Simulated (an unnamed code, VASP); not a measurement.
**One calculation of GaN, two programs**

File INCAR:

```
SYSTEM = GaN
  ALGO = Normal
  EDIFF = 1E-6
  ENCUT = 520
  GGA = PE
  ISIF = 2
  ISMEAR = 0
  LASPH = .True.
  LCHARG = .True.
  LELF = .True.
  LREAL = .False.
  LVHAR = .True.
  LWAVE = .False.
  NBANDS = 26
  NELM = 100
  PREC = Accurate
  SIGMA = 0.05
```

File KPOINTS:

```
k-points
0
Gamma
  12 12 6
  0 0 0
```

POSCAR

```
GaN
1.0
    3.1799996605      0.0000000000      0.0000000000
   -1.5899998303      2.7539604900      0.0000000000
    0.0000000000      0.0000000000      5.1660000000
Ga N
2 2
Direct
    0.3191190651      0.6666666667      0.0000000000
    0.6524523984      0.3333333333      0.5000000000
    0.4040880579      0.6666666667      0.3750000000
    0.7374213912      0.3333333333      0.8750000000
```

Input for the unnamed code:

```yaml
crystal:
  lattice:
    - [3.1799996605, 0.0, 0.0]
    - [-1.5899998303, 2.75396049, 0.0]
    - [0.0, 0.0, 5.166]
  atoms:
    - { symbol: Ga, position: [0.3191190651, 0.6666666667, 0.0] }
    - { symbol: Ga, position: [0.6524523984, 0.3333333333, 0.5] }
    - { symbol: "N", position: [0.4040880579, 0.6666666667, 0.375] }
    - { symbol: "N", position: [0.7374213912, 0.3333333333, 0.875] }
basis:
  ecutwfc: 420
kpoints:
  mp_grid: { grid: [12, 12, 6] }
hamiltonian:
  xc: pbe
scf:
  occupations: { method: gaussian, width: 0.05 }
output:
  forces: true
  stress: true
  eigenvalues: true
```

Change from the starting cell: mode 7 (547.4 1/cm) frozen in, largest displacement +0.225 Å.

Alike in both runs: task single point; functional PBE; k mesh 12 × 12 × 6; occupations gaussian, width 0.05 eV; no spin polarisation.

|  | VASP | unnamed code |
| --- | --- | --- |
| version | VASP 6.6.1 | unnamed code |
| potentials or method | VASP PAW PBE potentials, release 64 (Ga_d, N), cutoff 520 eV | scalar-relativistic, plane waves, PAW |
| valence electrons in the cell | 36 | 36 |

```tsv
	VASP	unnamed code	unnamed code less VASP
gap on the k mesh at the Fermi level (eV)	1.71	1.70	-0.005
least direct gap on the mesh (eV)	1.71	1.70	-0.005
pressure (GPa)	15.0	15.3	+0.25
traceless stress, the component that is largest in VASP (GPa)	12.74	13.10	+0.356
rms of the force components (eV/Å)	2.489	2.544	+0.0555
```

Atom by atom the forces differ by 0.056 eV/Å (rms over components). The functional is the same, so the differences come from potentials, cutoffs and numerics.

How long it took:

|  | unnamed code | VASP |
| --- | --- | --- |
| wall time | 8.4 s | not given |
| run on | 2 threads | 1 core |
| processor | Arm Neoverse V2 | AMD EPYC 9R45 (Zen 5) |
| launch command | `dft run input.yaml --threads 2 --pin off --max-ram 5120MiB --backend cpu --events-out ev --progress --plain --runs-dir out` | `mpirun -np 1 vasp_std > vasp.out` |

Each run was timed once on a host shared with other jobs, which can slow it. A time includes anything else that the run computed. The unnamed code was a development build.
